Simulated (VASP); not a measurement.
A run of VASP 6.6.1 is set up as follows.

Contents of INCAR:

```
SYSTEM = Re
ALGO = Normal ; EDIFF = 1E-7
ENCUT = 520 ; GGA = RP
ISIF = 2 ; ISMEAR = -1
LASPH = .True. ; LCHARG = .False.
LREAL = .False. ; LWAVE = .False.
NBANDS = 14 ; NELM = 60
PREC = Accurate ; SIGMA = 0.1
```

KPOINTS

```
k-points
0
Gamma
  21 21 12
  0 0 0
```

Contents of POSCAR:

```
Re
1.0
    2.7863887264      0.0000000000      0.0000000000
   -1.3931943632      2.4130834219      0.0000000000
    0.0000000000      0.0000000000      4.4957098969
Re
2
Direct
    0.3333333333      0.6666666667      0.2500000000
    0.6666666667      0.3333333333      0.7500000000
```

Potentials or basis: VASP PAW PBE potentials, release 64 (Re).

Command:

```sh
$ cat potpaw_PBE.64/Re/POTCAR > POTCAR
$ mpirun -np 1 vasp_std > vasp.out
```

Problem. Estimate the pressure.

Solution. -0.7 GPa.

Problem. Predict the band gap on the k mesh.

Solution. Zero (bands 7 and 8 overlap by 3.08 eV).

Caveat: the PAW data sets were made with another functional, which shifts forces and pressure a little; spin-orbit coupling is left out, which moves the levels of the heavy elements.

The RPBE single point behind this (2 atoms in its input) took 3.8 min of wall time on one MPI rank of AMD EPYC 7R13. The host was shared with other jobs, which can slow a run.
